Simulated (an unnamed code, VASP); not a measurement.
One calculation of MgNi3Te4, two programs

```
Mg Ni Te
1.0
    -3.00429    3.00429    5.72968
     3.00429   -3.00429    5.72968
     3.00429    3.00429   -5.72968
Mg Ni Te
1 3 4
Direct
  0.00000 0.00000 0.00000
  0.75000 0.25000 0.50000
  0.50000 0.50000 0.00000
  0.25000 0.75000 0.50000
  0.41558 0.41558 0.55321
  0.13763 0.58442 0.00000
  0.86237 0.86237 0.44679
  0.58442 0.13763 0.00000
```

Alike in both runs: functional PBE; k mesh 10 × 10 × 10; occupations gaussian, width 0.1 eV; no spin polarisation.

The unnamed code relaxed the structure, and its values are those at the end. VASP's run is a single point on that final structure, the one shown.

```csv
,VASP,unnamed code
version,VASP 6.6.1,unnamed code
potentials or method,"VASP PAW PBE potentials, release 64 (Mg, Ni, Te)","scalar-relativistic, plane waves, PAW"
plane-wave cutoff (eV),600,420
valence electrons in the cell,56,128
```

|  | VASP | unnamed code | unnamed code less VASP |
| --- | --- | --- | --- |
| gap on the k mesh at the Fermi level (eV) | none | none | - |
| pressure (GPa) | -0.1 | 0.0 | +0.05 |

A gap of «none» marks a metal or a gap that the smearing closes. With one functional, cell and mesh, what is left measures potentials, basis and numerics. VASP's potentials hold 56 valence electrons a cell and the unnamed code's 128, so a difference there can come from the potentials and not from the codes.

Spin-orbit coupling is off throughout.

Time and hardware:

- unnamed code: 6.6 min of wall time on 4 threads of an Arm Neoverse V1, started by `dft run input.yaml --threads 4 --pin off --max-ram 8192MiB --backend cpu --events-out ev --progress --plain --runs-dir out`.

Each time is that of a single run on a shared host, so it is rough. The unnamed code's time covers its whole relaxation, of 6 steps. The unnamed code was a development build. These times show the scale of the cost.
